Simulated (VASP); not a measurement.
Input of a VASP 6.6.1 run:

Contents of INCAR:

```
  PREC = Accurate
  ENCUT = 400
  EDIFF = 1E-6
  ISMEAR = 0
  SIGMA = 0.03
  LREAL = F
  LASPH = T
  NELM = 120
  ALGO = Normal
  ISIF = 2
  LWAVE = F
  LCHARG = F
  LDIPOL = T
  IDIPOL = 3
  DIPOL = 0.5 0.5 0.500
  GGA = CA
  NBANDS = 20
  GGA_COMPAT = F
  NELMDL = -8
```

KPOINTS

```
Automatic mesh
0
Gamma
  12 12 1
```

POSCAR

```
Te2Mo
1.0
    3.5200000000      0.0000000000      0.0000000000
   -1.7600000000      3.0484094213      0.0000000000
    0.0000000000      0.0000000000     17.6200000000
Te Mo
2 1
Direct
    0.6666670000      0.3333330000      0.3972758229
    0.6666670000      0.3333330000      0.6027241771
    0.3333330000      0.6666670000      0.5000000000
```

Potentials or basis: VASP PAW LDA potentials, release 64 (Te, Mo_sv).

Run with:

```bash
$ cat potpaw_LDA.64/Te/POTCAR potpaw_LDA.64/Mo_sv/POTCAR > POTCAR
$ mpirun -np 1 vasp_std > vasp.out
```

(1) Predict the largest force.

(2) Estimate the band gap on the k mesh.

## Answers

(1) 0.439 eV/Å.

(2) 1.14 eV.

Caveat: spin-orbit coupling is left out, which moves the levels of the heavy elements.

The LDA single point behind this (3 atoms in its input) took 59 s of wall time on one MPI rank of Intel Xeon 8481C. The host was shared, so the time is rough.
